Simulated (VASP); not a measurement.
# Zn3O (P-3m1) in VASP: single point with PBE

Aim: the single point of Zn3O with PBE.

Everything below comes from runs of VASP 6.6.1. Logs are shortened: lines on timing, memory, paths and dates and some standing lists are left out, and cuts for length are marked.

## Step 1: The cell of the first run

The structure is trigonal, space group P-3m1 (No. 164). Conventional cell: a = 2.992 Å, b = 2.992 Å, c = 6.769 Å, α = 90.00°, β = 90.00°, γ = 120.00°. Zn (site symmetry 3m) has 3 O at 2.18 Å and 9 Zn at 2.69 to 2.99 Å within 3.0 Å. Within 3.5 Å of Zn (site symmetry -3m) lie 12 Zn at 2.69 to 2.99 Å and 2 O at 3.38 Å. Within 3.0 Å of O (site symmetry -3m) lie 6 Zn at 2.18 Å and 6 O at 2.99 Å.

## Step 2: Single point, PBE

File INCAR:

```
SYSTEM = Zn3O
  ALGO = Normal
  EDIFF = 1E-6
  ENCUT = 600
  GGA = PE
  GGA_COMPAT = .FALSE.
  ISIF = 2
  ISMEAR = 0
  LASPH = .TRUE.
  LCHARG = .TRUE.
  LELF = .TRUE.
  LREAL = .FALSE.
  LVHAR = .TRUE.
  LWAVE = .FALSE.
  NBANDS = 29
  NELM = 120
  PREC = Accurate
  SIGMA = 0.1
```

File KPOINTS:

```
k-points
0
G
  6 6 4
  0 0 0
```

File POSCAR:

```
Zn3O
1.0
    2.9918339768      0.0000000000      0.0000000000
   -1.4959169884      2.5910042278      0.0000000000
    0.0000000000      0.0000000000      6.7692112214
Zn O
3 1
Direct
    0.3333333333      0.6666666667      0.1956248166
    0.6666666667      0.3333333333      0.8043751834
    0.0000000000      0.0000000000      0.5000000000
    0.0000000000      0.0000000000      0.0000000000
```

Potentials or basis: VASP PAW PBE potentials, release 64 (Zn, O).

The run is started by

```bash
$ cat potpaw_PBE.64/Zn/POTCAR potpaw_PBE.64/O/POTCAR > POTCAR
$ mpirun -np 1 vasp_std > vasp.out
```

OUTCAR:

```text
SYSTEM = Zn3O
   EDIFF = 1E-6
   ENCUT = 600
   GGA = PE
   ISIF = 2
   ISMEAR = 0
   LASPH = .TRUE.
   LREAL = .FALSE.
   NELM = 120
   PREC = Accurate

 ion  position               nearest neighbor table
   1  0.333  0.667  0.196-   4 2.18   4 2.18   4 2.18   3 2.69   3 2.69   3 2.69
   2  0.667  0.333  0.804-   4 2.18   4 2.18   4 2.18   3 2.69   3 2.69   3 2.69
   3  0.000  0.000  0.500-   1 2.69   2 2.69   1 2.69   2 2.69   2 2.69   1 2.69
   4  0.000  0.000  0.000-   1 2.18   2 2.18   1 2.18   2 2.18   2 2.18   1 2.18

  LATTYP: Found a hexagonal cell.
 ALAT       =     2.9918339768
 C/A-ratio  =     2.2625624530

  Lattice vectors:

 A1 = (   2.9918339768,   0.0000000000,   0.0000000000)
 A2 = (  -1.4959169884,   2.5910042278,   0.0000000000)
 A3 = (   0.0000000000,   0.0000000000,   6.7692112214)

Analysis of symmetry for initial positions (statically):
=====================================================================
 Subroutine PRICEL returns:
 Original cell was already a primitive cell.

 Routine SETGRP: Setting up the symmetry group for a
 hexagonal supercell.

 Subroutine GETGRP returns: Found 12 space group operations
 (whereof 12 operations were pure point group operations)
 out of a pool of 24 trial point group operations.

The static configuration has the point symmetry D_3d.

Analysis of symmetry for dynamics (positions and initial velocities):
=====================================================================
 Subroutine PRICEL returns:
 Original cell was already a primitive cell.

 Routine SETGRP: Setting up the symmetry group for a
 hexagonal supercell.

 Subroutine GETGRP returns: Found 12 space group operations
 (whereof 12 operations were pure point group operations)
 out of a pool of 24 trial point group operations.

The dynamic configuration has the point symmetry D_3d.

 Subroutine INISYM returns: Found 12 space group operations
 (whereof 12 operations are pure point group operations),
 and found     1 'primitive' translations

----------------------------------------------------------------------------------------

                                     Primitive cell

  volume of cell :      52.4739

  direct lattice vectors                    reciprocal lattice vectors
     2.991833977  0.000000000  0.000000000     0.334243146  0.192975370  0.000000000
    -1.495916988  2.591004228  0.000000000     0.000000000  0.385950740  0.000000000
     0.000000000  0.000000000  6.769211221     0.000000000  0.000000000  0.147727699

  length of vectors
     2.991833977  2.991833977  6.769211221     0.385950740  0.385950740  0.147727699

  position of ions in fractional coordinates (direct lattice)
     0.333333333  0.666666667  0.195624817
     0.666666667  0.333333333  0.804375183
     0.000000000  0.000000000  0.500000000
     0.000000000  0.000000000  0.000000000

  ion indices of the primitive-cell ions
   primitive index   ion index
                 1           1
                 2           2
                 3           3
                 4           4

----------------------------------------------------------------------------------------

 KPOINTS: k-points

Automatic generation of k-mesh.
 Grid dimensions read from file:
 generate k-points for:    6    6    4

 Generating k-lattice:

  Cartesian coordinates                     Fractional coordinates (reciprocal lattice)
     0.055707191  0.032162562  0.000000000     0.166666667  0.000000000  0.000000000
     0.000000000  0.064325123  0.000000000     0.000000000  0.166666667  0.000000000
     0.000000000  0.000000000  0.036931925     0.000000000  0.000000000  0.250000000

  Length of vectors
     0.064325123  0.064325123  0.036931925

  Shift w.r.t. Gamma in fractional coordinates (k-lattice)
     0.000000000  0.000000000  0.000000000

 Subroutine IBZKPT returns following result:
 ===========================================

 Found     24 irreducible k-points:

 Following reciprocal coordinates:
            Coordinates               Weight
  0.000000  0.000000  0.000000      1.000000
  0.166667 -0.000000  0.000000      6.000000
  0.333333 -0.000000  0.000000      6.000000
  0.500000 -0.000000  0.000000      3.000000
  0.166667  0.166667  0.000000      6.000000
  0.333333  0.166667  0.000000     12.000000
[... 16 lines left out ...]
  0.333333  0.166667  0.500000     12.000000
  0.333333  0.333333  0.500000      2.000000
   k-points           NKPTS =     24   k-points in BZ     NKDIM =     24   number of bands    NBANDS=     29
   number of dos      NEDOS =    301   number of ions     NIONS =      4
   total plane-waves  NPLWV =  31104
   dimension x,y,z NGX =    24 NGY =   24 NGZ =   54
   dimension x,y,z NGXF=    48 NGYF=   48 NGZF=  108
   ions per type =               3   1
   NGX,Y,Z   is equivalent  to a cutoff of  13.34, 13.34, 13.26 a.u.
   NGXF,Y,Z  is equivalent  to a cutoff of  26.67, 26.67, 26.52 a.u.
 SYSTEM =  Zn3O
   PREC   = accura    normal or accurate (medium, high low for compatibility)
   ISTART =      0    job   : 0-new  1-cont  2-samecut
   ICHARG =      2    charge: 1-file 2-atom 10-const
   ISPIN  =      1    spin polarized calculation?
   LNONCOLLINEAR =      F non collinear calculations
   LSORBIT =      F    spin-orbit coupling
   LASPH  =      T    aspherical Exc in radial PAW
   ENCUT  =  600.0 eV  44.10 Ry    6.64 a.u.   5.98  5.98 13.52*2*pi/ulx,y,z
   NELM   =    120;   NELMIN=  2; NELMDL= -5     # of ELM steps
   EDIFF  = 0.1E-05   stopping-criterion for ELM
   LREAL  =      F    real-space projection
   EDIFFG = 0.1E-04   stopping-criterion for IOM
   NSW    =      0    number of steps for IOM
   IBRION =     -1    ionic relax: 0-MD 1-quasi-New 2-CG
   NFREE  =      0    steps in history (QN), initial steepest desc. (CG)
   ISIF   =      2    stress and relaxation
   ISYM   =      2    0-nonsym 1-usesym 2-fastsym
   POTIM  = 0.5000    time-step for ionic-motion
   TEBEG  =    0.0;   TEEND  =   0.0 temperature during run
   PSTRESS=    0.0 pullay stress
   NELECT =      42.0000    total number of electrons
   NUPDOWN=      -1.0000    fix difference up-down
   EMIN   =  10.00;   EMAX   =-10.00  energy-range for DOS
   EFERMI =   0.00;   METHOD = LEGACY
   ISMEAR =     0;   SIGMA  =   0.10  broadening in eV -4-tet -1-fermi 0-gaus
   EFERMI_NEDOS =   21; number of points for ismear=-14 and -15
   IALGO  =     38    algorithm
   IMIX   =      4    mixing-type and parameters
     AMIX     =   0.40;   BMIX     =  1.00
     AMIX_MAG =   1.60;   BMIX_MAG =  1.00
  volume/ion in A,a.u.               =      13.12        88.53
  Fermi-wavevector in a.u.,A,eV,Ry     =   1.519999  2.872382 31.434869  2.310398
  Thomas-Fermi vector in A             =   2.628909
   LORBIT       =      0    0 simple, 1 ext, 2 COOP (PROOUT), +10 PAW based schemes
   GGA     = PE    functional components
   LHFCALC =     F    Hartree Fock is set to
   AEXX    =    0.0000 exact exchange contribution
   IVDW    =     0    specifies the selected vdW correction
   LEPSILON=     F    determine dielectric tensor
   LRPA    =     F    only Hartree local field effects (RPA)
 non-spin polarized calculation
 Gauss-broadening in eV      SIGMA  =   0.10
  energy-cutoff  :      600.00
  volume of cell :       52.47
 maximum number of plane-waves:      1776
   NGX = 11   NGY = 11   NGZ = 27

 number of electron      42.0000010 magnetization

 Free energy of the ion-electron system (eV)
  ---------------------------------------------------
  ext. energy  EPLUGINS =         0.00000000
  ---------------------------------------------------
  free energy    TOTEN  =       -10.13932193 eV

  energy without entropy =      -10.12921038  energy(sigma->0) =      -10.13426616

 E-fermi :   3.2329     XC(G=0): -11.5879

 val. band max:        3.2199603704   @ k =   0.3333   0.1667   0.0000
 cond. band min:       3.4533867793   @ k =   0.3333   0.3333   0.5000
 fundamental gap:      0.2334264088
 Fermi energy:         3.2328986438

 k-point     1 :       0.0000    0.0000    0.0000
  band No.  band energies     occupation
      1     -16.3382      2.00000
      2      -5.4782      2.00000
      3      -5.4421      2.00000
      4      -4.4412      2.00000
      5      -4.1968      2.00000
      6      -4.1968      2.00000
[... 21 lines left out ...]
     28      15.9292      0.00000
     29      18.8268      0.00000

 k-point     2 :       0.1667   -0.0000    0.0000
  band No.  band energies     occupation
      1     -16.1452      2.00000
      2      -5.1356      2.00000
      3      -5.0524      2.00000
      4      -4.3982      2.00000
      5      -4.2526      2.00000
      6      -4.1975      2.00000
[... 21 lines left out ...]
     28      14.5790      0.00000
     29      15.5868      0.00000

 k-point     3 :       0.3333   -0.0000    0.0000
  band No.  band energies     occupation
      1     -15.7268      2.00000
      2      -4.9767      2.00000
      3      -4.5865      2.00000
      4      -4.4769      2.00000
      5      -4.4322      2.00000
      6      -4.3748      2.00000
[... 21 lines left out ...]
     28      13.0073      0.00000
     29      13.6794      0.00000

 k-point     4 :       0.5000   -0.0000    0.0000
  band No.  band energies     occupation
      1     -15.4979      2.00000
      2      -5.0851      2.00000
      3      -4.6031      2.00000
      4      -4.5902      2.00000
      5      -4.5419      2.00000
      6      -4.4718      2.00000
[... 21 lines left out ...]
     28      12.9535      0.00000
     29      13.7252      0.00000

 k-point     5 :       0.1667    0.1667    0.0000
  band No.  band energies     occupation
      1     -15.8371      2.00000
      2      -4.8420      2.00000
      3      -4.6314      2.00000
      4      -4.4164      2.00000
      5      -4.4095      2.00000
      6      -4.3399      2.00000
[... 21 lines left out ...]
     28      12.6828      0.00000
     29      13.4388      0.00000
[... 510 lines left out ...]
     28      12.8086      0.00000
     29      14.0703      0.00000

 k-point    22 :       0.1667    0.1667    0.5000
  band No.  band energies     occupation
      1     -15.8360      2.00000
      2      -4.9713      2.00000
      3      -4.6665      2.00000
      4      -4.4802      2.00000
      5      -4.3283      2.00000
      6      -4.2430      2.00000
[... 21 lines left out ...]
     28      14.6182      0.00000
     29      14.6836      0.00000

 k-point    23 :       0.3333    0.1667    0.5000
  band No.  band energies     occupation
      1     -15.5028      2.00000
      2      -4.9674      2.00000
      3      -4.6427      2.00000
      4      -4.5173      2.00000
      5      -4.4250      2.00000
      6      -4.3146      2.00000
[... 21 lines left out ...]
     28      11.6355      0.00000
     29      13.2946      0.00000

 k-point    24 :       0.3333    0.3333    0.5000
  band No.  band energies     occupation
      1     -15.3901      2.00000
      2      -4.6489      2.00000
      3      -4.6489      2.00000
      4      -4.5953      2.00000
      5      -4.3814      2.00000
      6      -4.3814      2.00000
[... 21 lines left out ...]
     28      12.9476      0.00000
     29      12.9476      0.00000

------------------------ aborting loop because EDIFF is reached ----------------------------------------

  FORCE on cell =-STRESS in cart. coord.  units (eV):
  Direction    XX          YY          ZZ          XY          YZ          ZX
  --------------------------------------------------------------------------------------
  -------------------------------------------------------------------------------------
  Total        0.3367573      0.3367573      0.3095232      0.0000000      0.0000000      0.0000000
  in kB       10.2821505     10.2821505      9.4506152      0.0000000      0.0000000      0.0000000
  external PRESSURE =      10.0049721 kB  Pullay stress =       0.0000000 kB

 VOLUME and BASIS-vectors are now :
 -----------------------------------------------------------------------------
  energy-cutoff  :      600.00
  volume of cell :       52.47
      direct lattice vectors                 reciprocal lattice vectors
     2.991833977  0.000000000  0.000000000     0.334243146  0.192975370  0.000000000
    -1.495916988  2.591004228  0.000000000     0.000000000  0.385950740  0.000000000
     0.000000000  0.000000000  6.769211221     0.000000000  0.000000000  0.147727699

 POSITION                                       TOTAL-FORCE (eV/Angst)
 -----------------------------------------------------------------------------------
     -0.00000      1.72734      1.32423        -0.000000      0.000000      0.055394
      1.49592      0.86367      5.44499         0.000000     -0.000000     -0.055394
      0.00000      0.00000      3.38461        -0.000000      0.000000      0.000000
      0.00000      0.00000      0.00000        -0.000000      0.000000      0.000000
 -----------------------------------------------------------------------------------
    total drift:                                0.000000     -0.000000      0.000000

  FREE ENERGIE OF THE ION-ELECTRON SYSTEM (eV)
  ---------------------------------------------------
  free  energy   TOTEN  =       -10.1393219320 eV

  energy  without entropy=      -10.1292103808  energy(sigma->0) =      -10.13426616
```

Run time: 37 s. Hardware: 1 thread of Intel Xeon 8481C, shared host; peak memory 0.19 GiB.

What came out:

```
Free energy            : -10.1393 eV
Pressure               : 1.0 GPa
Largest force          : 0.055 eV/Å
Band gap on the k mesh : zero (bands 21 and 22 overlap by 0.41 eV)
```

Forces on the atoms (eV/Å):
```
Zn   0.000  0.000  0.055
Zn   0.000  0.000 -0.055
Zn   0.000  0.000  0.000
O    0.000  0.000  0.000
```

Levels at points of the mesh, in eV from the Fermi level:
```tsv
k point	band 19	band 20	band 21	band 22	band 23	band 24
(0.00, 0.00, 0.00)	-2.36	-2.36	-2.22	-0.43	6.98	7.76
(0.50, 0.00, 0.00)	-3.06	-2.30	-2.20	0.40	2.01	4.40
(0.00, 0.00, 0.50)	-4.65	-2.36	-2.36	2.45	3.29	11.88
(0.50, 0.00, 0.50)	-3.02	-2.82	-1.13	-0.04	2.13	3.90
```

Caveat: the k points lie up to 0.40 Å⁻¹ apart; semilocal functionals underestimate gaps, and a narrow one can read as zero.

The gap in the log of VASP goes by the Fermi energy; the results here count the filled bands.